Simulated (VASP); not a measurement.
ScIn4, 5 atoms in the cell. It takes space group Pm-3m (No. 221, cubic). The conventional cell has a = 5.502 Å, b = 5.502 Å, c = 5.502 Å, α = 90.00°, β = 90.00°, γ = 90.00°. Within 5.1 Å of Sc (site symmetry m-3m) lie 20 In at 3.89 to 4.76 Å. In (site symmetry 4/mmm) has 2 In at 2.75 Å within 3.6 Å. In (site symmetry m-3m) has 6 In at 2.75 Å within 3.6 Å. The cell was generated, and may not be a known phase.

* Program: VASP 6.6.1
* Task: single point
* Functional: PBE
* Potentials or basis: VASP PAW PBE potentials, release 64 (Sc_sv, In_d)
* Cutoff: 520 eV
* k mesh: 4 × 4 × 4
* Occupations: gaussian, width 0.1 eV
* Spin: collinear spin
* Starting moments: [1.0, 0.0, 0.0, 0.0, 0.0] μB
* Dipole correction: no
* Further INCAR settings: ALGO = Normal; EDIFF = 1e-06; NBANDS = 44

Potentials or basis: VASP PAW PBE potentials, release 64 (Sc_sv, In_d).

Launch:

```console
$ cat potpaw_PBE.64/Sc_sv/POTCAR potpaw_PBE.64/In_d/POTCAR > POTCAR
$ mpirun -np 1 vasp_std > vasp.out
```

Hardware: 1 thread of Intel(R) Xeon(R) 6975P-C (Granite Rapids) (shared host).

Q: How long does it take, and how much memory?

A: Wall time 2 min on 1 thread of Intel(R) Xeon(R) 6975P-C (Granite Rapids) (shared host), peak memory 0.36 GiB. Counts: scf iterations 18, k points 10.
